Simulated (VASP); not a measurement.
# MoS2 in VASP: single point with PBEsol

Aim: the single point of MoS2 with PBEsol.

Program: VASP 6.6.1. These are calculated values, not measurements. Logs are shortened: lines on timing, memory, paths and dates and some standing lists are left out, and cuts for length are marked.

## 1. The cell of the first run

The cell holds a sheet with vacuum, 3 atoms: a = 3.141 Å, b = 3.141 Å, c = 30.040 Å, α = 90.00°, β = 90.00°, γ = 120.00°.

## 2. Single point, PBEsol

INCAR

```
SYSTEM = MoS2
PREC     = Accurate       ! precision mode
ENCUT    = 400            ! plane-wave cutoff, eV
EDIFF    = 1E-6           ! SCF threshold, eV
ISMEAR   = 0              ! smearing method
SIGMA    = 0.03           ! smearing width, eV
LREAL    = .False.        ! projectors in reciprocal space
LASPH    = .True.         ! aspherical terms in the spheres
NELM     = 120            ! most SCF steps
ALGO     = Normal         ! electronic algorithm
ISIF     = 2              ! what is computed and relaxed
LWAVE    = .False.        ! write WAVECAR
LCHARG   = .False.        ! write CHGCAR
LDIPOL   = .True.       
IDIPOL   = 3            
DIPOL    = 0.5 0.5 0.285
GGA      = PS             ! functional
NBANDS   = 20             ! bands
GGA_COMPAT= .False.      
NELMDL   = -8
```

KPOINTS

```
Automatic mesh
0
Gamma
  12 12 1
  0 0 0
```

POSCAR

```
MoS2
1.0
    3.1405518147      0.0000000000      0.0000000000
   -1.5702759073      2.7197976534      0.0000000000
    0.0000000000      0.0000000000     30.0399999981
S Mo
2 1
Direct
    0.6666666667      0.3333333333      0.2330751633
    0.6666666667      0.3333333333      0.3368316277
    0.3333333333      0.6666666667      0.2849533955
```

Potentials or basis: VASP PAW PBE potentials, release 64 (S, Mo_sv).

Started as:

```sh
cat potpaw_PBE.64/S/POTCAR potpaw_PBE.64/Mo_sv/POTCAR > POTCAR
mpirun -np 1 vasp_std > vasp.out
```

OUTCAR:

```text
SYSTEM = MoS2
   PREC = Accurate
   ENCUT = 400
   EDIFF = 1E-6
   ISMEAR = 0
   LREAL = .False.
   LASPH = .True.
   NELM = 120
   ISIF = 2
   GGA = PS
   NELMDL = -8

 ion  position               nearest neighbor table
   1  0.667  0.333  0.233-   3 2.39   3 2.39   3 2.39
   2  0.667  0.333  0.337-   3 2.39   3 2.39   3 2.39
   3  0.333  0.667  0.285-   1 2.39   2 2.39   1 2.39   2 2.39   1 2.39   2 2.39

  LATTYP: Found a hexagonal cell.
 ALAT       =     3.1405518147
 C/A-ratio  =     9.5651980195

  Lattice vectors:

 A1 = (   3.1405518147,   0.0000000000,   0.0000000000)
 A2 = (  -1.5702759073,   2.7197976534,   0.0000000000)
 A3 = (   0.0000000000,   0.0000000000,  30.0399999981)

Analysis of symmetry for initial positions (statically):
=====================================================================
 Subroutine PRICEL returns:
 Original cell was already a primitive cell.

 Routine SETGRP: Setting up the symmetry group for a
 hexagonal supercell.

 Subroutine GETGRP returns: Found 12 space group operations
 (whereof  6 operations were pure point group operations)
 out of a pool of 24 trial point group operations.

The static configuration has the point symmetry C_3v.
 The point group associated with its full space group is D_3h.

Analysis of symmetry for dynamics (positions and initial velocities):
=====================================================================
 Subroutine PRICEL returns:
 Original cell was already a primitive cell.

 Routine SETGRP: Setting up the symmetry group for a
 hexagonal supercell.

 Subroutine GETGRP returns: Found 12 space group operations
 (whereof  6 operations were pure point group operations)
 out of a pool of 24 trial point group operations.

The dynamic configuration has the point symmetry C_3v.
 The point group associated with its full space group is D_3h.

 Subroutine INISYM returns: Found 12 space group operations
 (whereof  6 operations are pure point group operations),
 and found     1 'primitive' translations

----------------------------------------------------------------------------------------

                                     Primitive cell

  volume of cell :     256.5916

  direct lattice vectors                    reciprocal lattice vectors
     3.140551815  0.000000000  0.000000000     0.318415380  0.183837205  0.000000000
    -1.570275907  2.719797653  0.000000000     0.000000000  0.367674411  0.000000000
     0.000000000  0.000000000 30.039999998     0.000000000  0.000000000  0.033288948

  length of vectors
     3.140551815  3.140551815 30.039999998     0.367674411  0.367674411  0.033288948

  position of ions in fractional coordinates (direct lattice)
     0.666666667  0.333333333  0.233075163
     0.666666667  0.333333333  0.336831628
     0.333333333  0.666666667  0.284953395

  ion indices of the primitive-cell ions
   primitive index   ion index
                 1           1
                 2           2
                 3           3

----------------------------------------------------------------------------------------

 KPOINTS: Automatic mesh

Automatic generation of k-mesh.
 Grid dimensions read from file:
 generate k-points for:   12   12    1

 Generating k-lattice:

  Cartesian coordinates                     Fractional coordinates (reciprocal lattice)
     0.026534615  0.015319767  0.000000000     0.083333333  0.000000000  0.000000000
     0.000000000  0.030639534  0.000000000     0.000000000  0.083333333  0.000000000
     0.000000000  0.000000000  0.033288948     0.000000000  0.000000000  1.000000000

  Length of vectors
     0.030639534  0.030639534  0.033288948

  Shift w.r.t. Gamma in fractional coordinates (k-lattice)
     0.000000000  0.000000000  0.000000000

 Subroutine IBZKPT returns following result:
 ===========================================

 Found     19 irreducible k-points:

 Following reciprocal coordinates:
            Coordinates               Weight
  0.000000  0.000000  0.000000      1.000000
  0.083333 -0.000000  0.000000      6.000000
  0.166667 -0.000000  0.000000      6.000000
  0.250000 -0.000000  0.000000      6.000000
  0.333333 -0.000000  0.000000      6.000000
  0.416667 -0.000000  0.000000      6.000000
[... 11 lines left out ...]
  0.333333  0.250000  0.000000     12.000000
  0.333333  0.333333  0.000000      2.000000
   k-points           NKPTS =     19   k-points in BZ     NKDIM =     19   number of bands    NBANDS=     20
   number of dos      NEDOS =    301   number of ions     NIONS =      3
   total plane-waves  NPLWV =  78400
   dimension x,y,z NGX =    20 NGY =   20 NGZ =  196
   dimension x,y,z NGXF=    40 NGYF=   40 NGZF=  392
   ions per type =               2   1
   NGX,Y,Z   is equivalent  to a cutoff of  10.59, 10.59, 10.85 a.u.
   NGXF,Y,Z  is equivalent  to a cutoff of  21.17, 21.17, 21.69 a.u.
 SYSTEM =  MoS2
   PREC   = accura    normal or accurate (medium, high low for compatibility)
   ISTART =      0    job   : 0-new  1-cont  2-samecut
   ICHARG =      2    charge: 1-file 2-atom 10-const
   ISPIN  =      1    spin polarized calculation?
   LNONCOLLINEAR =      F non collinear calculations
   LSORBIT =      F    spin-orbit coupling
   LASPH  =      T    aspherical Exc in radial PAW
   ENCUT  =  400.0 eV  29.40 Ry    5.42 a.u.   5.12  5.12 48.99*2*pi/ulx,y,z
   NELM   =    120;   NELMIN=  2; NELMDL= -8     # of ELM steps
   EDIFF  = 0.1E-05   stopping-criterion for ELM
   LREAL  =      F    real-space projection
   EDIFFG = 0.1E-04   stopping-criterion for IOM
   NSW    =      0    number of steps for IOM
   IBRION =     -1    ionic relax: 0-MD 1-quasi-New 2-CG
   NFREE  =      0    steps in history (QN), initial steepest desc. (CG)
   ISIF   =      2    stress and relaxation
   ISYM   =      2    0-nonsym 1-usesym 2-fastsym
   POTIM  = 0.5000    time-step for ionic-motion
   TEBEG  =    0.0;   TEEND  =   0.0 temperature during run
   PSTRESS=    0.0 pullay stress
   NELECT =      26.0000    total number of electrons
   NUPDOWN=      -1.0000    fix difference up-down
   EMIN   =  10.00;   EMAX   =-10.00  energy-range for DOS
   EFERMI =   0.00;   METHOD = LEGACY
   ISMEAR =     0;   SIGMA  =   0.03  broadening in eV -4-tet -1-fermi 0-gaus
   EFERMI_NEDOS =   21; number of points for ismear=-14 and -15
   IALGO  =     38    algorithm
   IMIX   =      4    mixing-type and parameters
     AMIX     =   0.40;   BMIX     =  1.00
     AMIX_MAG =   1.60;   BMIX_MAG =  1.00
  volume/ion in A,a.u.               =      85.53       577.19
  Fermi-wavevector in a.u.,A,eV,Ry     =   0.763224  1.442283  7.925533  0.582510
  Thomas-Fermi vector in A             =   1.862858
   LORBIT       =      0    0 simple, 1 ext, 2 COOP (PROOUT), +10 PAW based schemes
   GGA     = PS    functional components
   LHFCALC =     F    Hartree Fock is set to
   AEXX    =    0.0000 exact exchange contribution
   IVDW    =     0    specifies the selected vdW correction
   LEPSILON=     F    determine dielectric tensor
   LRPA    =     F    only Hartree local field effects (RPA)
 non-spin polarized calculation
 Gauss-broadening in eV      SIGMA  =   0.03
  energy-cutoff  :      400.00
  volume of cell :      256.59
 maximum number of plane-waves:      4686
   NGX = 11   NGY = 11   NGZ = 97

 dipolmoment           0.000000      0.000000     -0.000006 electrons x Angstroem

 number of electron      26.0000005 magnetization

 dipolmoment           0.000000      0.000000      0.000004 electrons x Angstroem

 Free energy of the ion-electron system (eV)
  ---------------------------------------------------
  ext. energy  EPLUGINS =         0.00000000
  ---------------------------------------------------
  free energy    TOTEN  =       -23.42292869 eV

  energy without entropy =      -23.42292869  energy(sigma->0) =      -23.42292869

 E-fermi :  -2.9687     XC(G=0):  -2.6017

 val. band max:       -3.2933185452   @ k =   0.3333   0.3333   0.0000
 cond. band min:      -1.4818436641   @ k =   0.3333   0.3333   0.0000
 fundamental gap:      1.8114748811
 Fermi energy:        -2.9687371690

 k-point     1 :       0.0000    0.0000    0.0000
  band No.  band energies     occupation
      1     -63.9869      2.00000
      2     -38.2023      2.00000
      3     -37.9378      2.00000
      4     -37.9378      2.00000
      5     -17.5149      2.00000
      6     -16.1540      2.00000
[... 12 lines left out ...]
     19       2.3490      0.00000
     20       2.7047      0.00000

 k-point     2 :       0.0833   -0.0000    0.0000
  band No.  band energies     occupation
      1     -63.9838      2.00000
      2     -38.1963      2.00000
      3     -37.9675      2.00000
      4     -37.9445      2.00000
      5     -17.4050      2.00000
      6     -16.1090      2.00000
[... 12 lines left out ...]
     19       2.4888      0.00000
     20       2.8562      0.00000

 k-point     3 :       0.1667   -0.0000    0.0000
  band No.  band energies     occupation
      1     -63.9755      2.00000
      2     -38.1803      2.00000
      3     -38.0486      2.00000
      4     -37.9629      2.00000
      5     -17.0922      2.00000
      6     -15.9814      2.00000
[... 12 lines left out ...]
     19       2.8979      0.00000
     20       3.2807      0.00000

 k-point     4 :       0.2500   -0.0000    0.0000
  band No.  band energies     occupation
      1     -63.9641      2.00000
      2     -38.1581      2.00000
      3     -38.1579      2.00000
      4     -37.9879      2.00000
      5     -16.6276      2.00000
      6     -15.7933      2.00000
[... 12 lines left out ...]
     19       3.5385      0.00000
     20       3.9711      0.00000

 k-point     5 :       0.3333   -0.0000    0.0000
  band No.  band energies     occupation
      1     -63.9527      2.00000
      2     -38.2653      2.00000
      3     -38.1359      2.00000
      4     -38.0129      2.00000
      5     -16.1028      2.00000
      6     -15.5857      2.00000
[... 12 lines left out ...]
     19       4.2317      0.00000
     20       4.6872      0.00000

 k-point     6 :       0.4167   -0.0000    0.0000
  band No.  band energies     occupation
      1     -63.9444      2.00000
      2     -38.3427      2.00000
      3     -38.1196      2.00000
      4     -38.0310      2.00000
      5     -15.6617      2.00000
      6     -15.4181      2.00000
[... 12 lines left out ...]
     19       4.4920      0.00000
     20       4.7542      0.00000

 k-point     7 :       0.5000   -0.0000    0.0000
  band No.  band energies     occupation
      1     -63.9413      2.00000
      2     -38.3708      2.00000
      3     -38.1136      2.00000
      4     -38.0376      2.00000
      5     -15.4832      2.00000
      6     -15.3527      2.00000
[... 12 lines left out ...]
     19       4.6005      0.00000
     20       5.0561      0.00000
[... 162 lines left out ...]
 k-point    15 :       0.3333    0.1667    0.0000
  band No.  band energies     occupation
      1     -63.9413      2.00000
      2     -38.3169      2.00000
      3     -38.1137      2.00000
      4     -38.0942      2.00000
      5     -15.5069      2.00000
      6     -15.3328      2.00000
[... 12 lines left out ...]
     19       5.4310      0.00000
     20       5.4425      0.00000

 k-point    16 :       0.4167    0.1667    0.0000
  band No.  band energies     occupation
      1     -63.9387      2.00000
      2     -38.3356      2.00000
      3     -38.1085      2.00000
      4     -38.1059      2.00000
      5     -15.3506      2.00000
      6     -15.2697      2.00000
[... 12 lines left out ...]
     19       5.9475      0.00000
     20       5.9708      0.00000

 k-point    17 :       0.2500    0.2500    0.0000
  band No.  band energies     occupation
      1     -63.9413      2.00000
      2     -38.2914      2.00000
      3     -38.1206      2.00000
      4     -38.1137      2.00000
      5     -15.5147      2.00000
      6     -15.3261      2.00000
[... 12 lines left out ...]
     19       5.1687      0.00000
     20       5.4658      0.00000

 k-point    18 :       0.3333    0.2500    0.0000
  band No.  band energies     occupation
      1     -63.9371      2.00000
      2     -38.2967      2.00000
      3     -38.1638      2.00000
      4     -38.1055      2.00000
      5     -15.2740      2.00000
      6     -15.2188      2.00000
[... 12 lines left out ...]
     19       5.0021      0.00000
     20       6.0878      0.00000

 k-point    19 :       0.3333    0.3333    0.0000
  band No.  band energies     occupation
      1     -63.9356      2.00000
      2     -38.2642      2.00000
      3     -38.2144      2.00000
      4     -38.1025      2.00000
      5     -15.1872      2.00000
      6     -15.1732      2.00000
[... 12 lines left out ...]
     19       4.3410      0.00000
     20       6.3815      0.00000

------------------------ aborting loop because EDIFF is reached ----------------------------------------

 vacuum level on the upper side and lower side of the slab       (xc-potential included)        -0.007        -0.007

  FORCE on cell =-STRESS in cart. coord.  units (eV):
  Direction    XX          YY          ZZ          XY          YZ          ZX
  --------------------------------------------------------------------------------------
  -------------------------------------------------------------------------------------
  Total       -0.0856011     -0.0856011     -0.1037085     -0.0000000      0.0000000     -0.0000000
  in kB       -0.5344998     -0.5344998     -0.6475635     -0.0000000      0.0000000     -0.0000000
  external PRESSURE =      -0.5721877 kB  Pullay stress =       0.0000000 kB

 VOLUME and BASIS-vectors are now :
 -----------------------------------------------------------------------------
  energy-cutoff  :      400.00
  volume of cell :      256.59
      direct lattice vectors                 reciprocal lattice vectors
     3.140551815  0.000000000  0.000000000     0.318415380  0.183837205  0.000000000
    -1.570275907  2.719797653  0.000000000     0.000000000  0.367674411  0.000000000
     0.000000000  0.000000000 30.039999998     0.000000000  0.000000000  0.033288948

 POSITION                                       TOTAL-FORCE (eV/Angst)
 -----------------------------------------------------------------------------------
      1.57028      0.90660      7.00158        -0.000000      0.000000     -0.003282
      1.57028      0.90660     10.11842        -0.000000      0.000000      0.003282
     -0.00000      1.81320      8.56000         0.000000     -0.000000      0.000000
 -----------------------------------------------------------------------------------
    total drift:                                0.000001     -0.000000      0.000063

  FREE ENERGIE OF THE ION-ELECTRON SYSTEM (eV)
  ---------------------------------------------------
  free  energy   TOTEN  =       -23.4229286899 eV

  energy  without entropy=      -23.4229286899  energy(sigma->0) =      -23.42292869

 vacuum level on the upper side and lower side of the slab         2.638         2.638
```

It took 1.8 min on 1 thread of Intel Xeon 8481C, shared host; peak memory 0.29 GiB.

Results:

| Quantity | Value |
| --- | --- |
| Free energy | -23.4229 eV |
| Largest force | 0.003 eV/Å |
| Band gap on the k mesh | 1.81 eV |

Forces in eV/Å, atoms in the order of the input:
```
S    0.000  0.000 -0.003
S    0.000  0.000  0.003
Mo   0.000  0.000  0.000
```

Caveat: the PAW data sets were made with another functional, which shifts forces and pressure a little.
